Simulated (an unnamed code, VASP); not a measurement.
C: VASP beside the unnamed code

The input POSCAR:

```
C
1.0
    2.4559134450      0.0000000000      0.0000000000
   -1.2279567225      2.1268834329      0.0000000000
    0.0000000000      0.0000000000      7.0106290262
C
4
Direct
    1.0000000000      1.0000000000      0.2500000000
    0.0000000000      0.0000000000      0.7500000000
    0.3333333333      0.6666666667      0.2500000000
    0.6666666667      0.3333333333      0.7500000000
```

Contents of INCAR.step1:

```
ALGO = Normal
EDIFF = 1E-4
ENCUT = 520
GGA = PE
ISMEAR = -1
LASPH = T
LCHARG = F
LREAL = F
LWAVE = T
NBANDS = 16
NELM = 80
PREC = Accurate
SIGMA = 0.05
```

The input INCAR.step2:

```
ALGO = Normal
EDIFF = 1E-6
ENCUT = 520
ISIF = 2
ISMEAR = -1
ISTART = 1
LASPH = T
LCHARG = F
LMIXTAU = T
LREAL = F
LWAVE = F
METAGGA = R2SCAN
NBANDS = 16
NELM = 80
PREC = Accurate
SIGMA = 0.05
```

File KPOINTS:

```
k-points
0
Gamma
  21 21 7
```

Input for the unnamed code:

```yaml
crystal:
  lattice:
    - [2.455913445, 0.0, 0.0]
    - [-1.2279567225, 2.1268834329, 0.0]
    - [0.0, 0.0, 7.0106290262]
  atoms:
    - { symbol: C, position: [1.0, 1.0, 0.25] }
    - { symbol: C, position: [0.0, 0.0, 0.75] }
    - { symbol: C, position: [0.3333333333, 0.6666666667, 0.25] }
    - { symbol: C, position: [0.6666666667, 0.3333333333, 0.75] }
hamiltonian:
  xc: r2scan
  pseudopotentials:
    kind: paw
    paw:
      C: "pseudopotentials/C.paw"
basis:
  ecutwfc: 500
  fft_grid_basis: typed
kpoints:
  mp_grid: { grid: [21, 21, 7], shift: [0, 0, 0] }
magnetization:
  spin_polarized: false
scf:
  occupations: { method: fermi_dirac, width: 0.05 }
  lower_state_search: "off"
output:
  stress: true
```

Alike in both runs: task single point; functional r2SCAN; k mesh 21 × 21 × 7; occupations fermi-dirac, width 0.05 eV; no spin polarisation.

|  | VASP | unnamed code |
| --- | --- | --- |
| version | VASP 6.6.1 | unnamed code |
| potentials or method | VASP PAW PBE potentials, release 64 (C) | plane waves (500 eV) with PAW, scalar-relativistic |
| plane-wave cutoff (eV) | 520 | 500 |
| valence electrons in the cell | 16 | 16 |

|  | VASP | unnamed code | unnamed code less VASP |
| --- | --- | --- | --- |
| pressure (GPa) | 0.7 | 0.0 | -0.64 |
| traceless stress, the component that is largest in VASP (GPa) | -0.64 | 0.12 | +0.755 |

VASP's potentials were made for PBE, not for r2SCAN.

How long it took:

- unnamed code: 4.3 s of wall time on 2 threads of an Intel Xeon Platinum 8375C (Ice Lake), started by `dft run input.yaml --threads 2 --pin off --max-ram 5120MiB --backend cpu --events-out ev --progress --plain --runs-dir out`.

Each run was timed once on a host shared with other jobs, which can slow it. A run may also have computed things that aren't shown. The unnamed code was a development build.
